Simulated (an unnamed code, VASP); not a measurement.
## One calculation of MnS, two programs

The input INCAR:

```
PREC = Accurate
ENCUT = 520
EDIFF = 1E-6
ISMEAR = -1
SIGMA = 0.05
LREAL = F
LASPH = T
NELM = 150
ALGO = Normal
ISIF = 2
LWAVE = F
LCHARG = F
ISPIN = 2
MAGMOM = 0.92 0
LORBIT = 11
LMAXMIX = 4
GGA = PE
NBANDS = 20
```

The input KPOINTS:

```
regular mesh
0
Gamma
  9 9 9
```

POSCAR

```
MnS
1.0
    0.0000000000      2.4734634191      2.4734634191
    2.4734634191      0.0000000000      2.4734634191
    2.4734634191      2.4734634191      0.0000000000
Mn S
1 1
Direct
    0.0000000000      0.0000000000      0.0000000000
    0.7500000000      0.7500000000      0.7500000000
```

The input input.yaml:

```yaml
crystal:
  lattice:
    - [0.0, 2.4734634191, 2.4734634191]
    - [2.4734634191, 0.0, 2.4734634191]
    - [2.4734634191, 2.4734634191, 0.0]
  atoms:
    - { symbol: Mn, position: [0.0, 0.0, 0.0], spin: 0.92 }
    - { symbol: S, position: [0.75, 0.75, 0.75] }
hamiltonian:
  xc: pbe
  pseudopotentials: { kind: paw }
magnetization:
  spin_polarized: true
kpoints:
  mp_grid: { grid: [9, 9, 9] }
scf:
  occupations: { method: fermi_dirac, width: 0.05 }
output:
  forces: true
  stress: true
  eigenvalues: true
```

Alike in both runs: task single point; functional PBE; k mesh 9 × 9 × 9; occupations fermi-dirac, width 0.05 eV; collinear spin.

|  | VASP | unnamed code |
| --- | --- | --- |
| version | VASP 6.6.1 | unnamed code |
| potentials or method | VASP PAW PBE potentials, release 64 (Mn_pv, S) | unnamed-code PAW |
| plane-wave cutoff (eV) | 520 | 420 |
| valence electrons in the cell | 19 | 21 |

```tsv
	VASP	unnamed code	unnamed code less VASP
gap on the k mesh at the Fermi level (eV)	none	none	-
pressure (GPa)	3.0	3.0	-0.07
net moment per atom (μB)	0.11	0.11	+0.002
size of the moment on the site where the two differ most (μB)	0.21	0.19	-0.019
```

Site moments also hang on the region over which each program counts them. A gap of «none» marks a metal or a gap that the smearing closes. With one functional, cell and mesh, what is left measures potentials, basis and numerics. VASP's potentials hold 19 valence electrons a cell and the unnamed code's 21, so a difference there can come from the potentials and not from the codes.

Time and hardware:

- unnamed code: 2.3 s of wall time on 2 threads of an Arm Neoverse V2, started by `dft run input.yaml --threads 2 --pin off --max-ram 5632MiB --backend cpu --events-out ev --progress --plain --runs-dir out`.

Each run was timed once on a shared host, so it is rough. A run may also have computed things that aren't shown. The unnamed code was a development build. These times show the scale of the cost.
